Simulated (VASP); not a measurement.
A run of VASP 6.6.1:

INCAR

```
PREC     = Accurate       # precision mode
ENCUT    = 520            # plane-wave cutoff, eV
EDIFF    = 1E-8           # SCF threshold, eV
ISMEAR   = -1             # smearing method
SIGMA    = 0.05           # smearing width, eV
LREAL    = False          # projectors in reciprocal space
LASPH    = True           # aspherical terms in the spheres
NELM     = 100            # most SCF steps
ALGO     = Normal         # electronic algorithm
ISIF     = 2              # what is computed and relaxed
LWAVE    = False          # write WAVECAR
LCHARG   = False          # write CHGCAR
GGA      = PE             # functional
LEFG     = True         
NBANDS   = 12             # bands
```

Contents of KPOINTS:

```
regular mesh
0
Gamma
  12 12 12
```

POSCAR

```
Li
1.0
    1.5400926188      0.8891728880      7.5373702775
   -1.5400926188      0.8891728880      7.5373702775
    0.0000000000     -1.7783457762      7.5373702775
Li
3
Direct
    0.0000000000      0.0000000000      0.0000000000
    0.2220000000      0.2220000000      0.2220000000
    0.7780000000      0.7780000000      0.7780000000
```

Potentials or basis: VASP PAW PBE potentials, release 64 (Li_sv).

Launch:

```console
$ cat potpaw_PBE.64/Li_sv/POTCAR > POTCAR
$ mpirun -np 1 vasp_std > vasp.out
```

Hardware: 1 thread of Intel Xeon 8259CL, on a shared host.

Task: How long does it take, and how much memory?

Result: It took 20 min on 1 thread of Intel Xeon 8259CL, on a shared host, peak memory 0.5 GiB. Counts: scf iterations 14, k points 189.
